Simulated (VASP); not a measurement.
The system is AlGaN2.

```
Al Ga N
1.0
     1.56772    0.90513    5.12016
    -1.56772    0.90513    5.12016
     0.00000   -1.81025    5.12016
Al Ga N
1 1 2
Direct
  0.00026 0.00026 0.00026
  0.49980 0.49980 0.49980
  0.37234 0.37234 0.37234
  0.87760 0.87760 0.87760
```

Base run:

| Item | Value |
| --- | --- |
| Program | VASP 6.6.1 |
| Functional | PBE |
| Potentials or basis | VASP PAW PBE potentials, release 64 (Al, Ga_d, N) |
| Cutoff | 600 eV |
| k mesh | 6 × 6 × 6 |
| Occupations | gaussian, width 0.01 eV |
| Spin | no spin polarisation |

Its results: band gap on the k mesh 2.72 eV, direct; pressure 5.2 GPa; largest force 0.094 eV/Å.

Question: The run is repeated on the same cell with these changes: functional from PBE to r2SCAN; cutoff from 600 eV to 660 eV. What comes out?

Answer: Band gap on the k mesh 3.22 eV, direct; pressure 0.4 GPa; largest force 0.085 eV/Å.

r2SCAN gives the wider gap, since meta-GGAs in the generalised Kohn-Sham scheme recover part of the derivative discontinuity.

Caveats: the PAW data sets were made with another functional, which shifts forces and pressure a little (some runs).

Wall time of the runs with 4 atoms in the input: PBE single point, 67 s; r2SCAN single point, 4.4 min. They ran on one MPI rank of Intel Xeon Platinum 8375C (Ice Lake). Launch command: `mpirun -np 1 vasp_std > vasp.out`. The times give a sense of scale, and aren't a controlled comparison. The hosts were shared with other jobs.
